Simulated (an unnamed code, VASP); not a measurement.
# K in VASP and in the unnamed code

INCAR

```
  PREC = Accurate
  ENCUT = 520
  EDIFF = 1E-7
  ISMEAR = 0
  SIGMA = 0.1
  LREAL = F
  LASPH = T
  NELM = 80
  ALGO = Fast
  ISIF = 2
  LWAVE = F
  LCHARG = T
  GGA = PE
  LELF = T
  LVHAR = T
  NBANDS = 16
```

The input KPOINTS:

```
regular mesh
0
Gamma
  10 10 6
```

File POSCAR:

```
K
1.0
    4.6800541932      0.2077357144      0.1649693981
   -2.1601226907      4.1569217737      0.1649766571
    0.2712302065      0.4697982792      8.4616151064
K
2
Direct
    0.3636410925      0.6363589075      0.2500000000
    0.6363589075      0.3636410925      0.7500000000
```

Input for the unnamed code:

```yaml
crystal:
  lattice:
    - [4.6800541932, 0.2077357144, 0.1649693981]
    - [-2.1601226907, 4.1569217737, 0.1649766571]
    - [0.2712302065, 0.4697982792, 8.4616151064]
  atoms:
    - { symbol: K, position: [0.3636410925, 0.6363589075, 0.25] }
    - { symbol: K, position: [0.6363589075, 0.3636410925, 0.75] }
basis:
  ecutwfc: 420
kpoints:
  mp_grid: { grid: [10, 10, 6] }
hamiltonian:
  xc: pbe
scf:
  occupations: { method: gaussian, width: 0.1 }
output:
  forces: true
  stress: true
  eigenvalues: true
```

Alike in both runs: task single point; functional PBE; k mesh 10 × 10 × 6; occupations gaussian, width 0.1 eV; no spin polarisation.

|  | VASP | unnamed code |
| --- | --- | --- |
| version | VASP 6.6.1 | unnamed code |
| potentials or method | VASP PAW PBE potentials, release 64 (K_sv), cutoff 520 eV | scalar-relativistic, plane waves, PAW |
| valence electrons in the cell | 18 | 18 |

|  | VASP | unnamed code | unnamed code less VASP |
| --- | --- | --- | --- |
| gap on the k mesh at the Fermi level (eV) | none | none | - |
| pressure (GPa) | -0.3 | -0.3 | +0.01 |
| traceless stress, the component that is largest in VASP (GPa) | 0.16 | 0.16 | 0.000 |
| rms of the force components (eV/Å) | 0.016 | 0.016 | 0.0000 |

Atom by atom the forces differ by 0.000 eV/Å (rms over components). A gap of «none» marks a metal or a gap that the smearing closes. With one functional, cell and mesh, what is left measures potentials, basis and numerics. The unnamed code's warnings: structure snapped to symmetry.

Cost of the runs:

- unnamed code: 30 s of wall time on 1 thread (processor not recorded), started by `dft run input.yaml --threads 1 --pin off --max-ram 1331MiB --backend cpu --events-out ev --progress --plain --runs-dir out`.

Each run was timed once on a shared host, so it is rough. A run may also have computed things that aren't shown. The unnamed code was a development build. These times show the scale of the cost.
